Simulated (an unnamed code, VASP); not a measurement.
One calculation of Lu, two programs

```
Lu
1.0
    -1.86761    1.86761    1.86761
     1.86761   -1.86761    1.86761
     1.86761    1.86761   -1.86761
Lu
1
Direct
  0.00000 0.00000 0.00000
```

Alike in both runs: task single point; functional r2SCAN; k mesh 13 × 13 × 13; occupations fermi-dirac, width 0.1 eV; no spin polarisation.

```csv
,VASP,unnamed code
version,VASP 6.6.1,unnamed code
potentials or method,"VASP PAW PBE potentials, release 64 (Lu)","plane waves (500 eV) with PAW, scalar-relativistic"
plane-wave cutoff (eV),520,500
valence electrons in the cell,25,25
```

The unnamed code gave:

- pressure (GPa): 6.8

Question: Which values does VASP return?

Answer: Pressure (GPa): 7.4.

VASP's potentials were made for PBE, not for r2SCAN.

Spin-orbit coupling is off throughout.

Cost of the runs:

- unnamed code: 5.9 s of wall time on 1 thread of an Intel Xeon Platinum 8259CL (Skylake/Cascade Lake), started by `dft run input.yaml --threads 1 --pin off --max-ram 3584MiB --backend cpu --events-out ev --progress --plain --runs-dir out`.

Each run was timed once on a shared host, so it is rough. A run may also have computed things that aren't shown. The unnamed code was a development build.
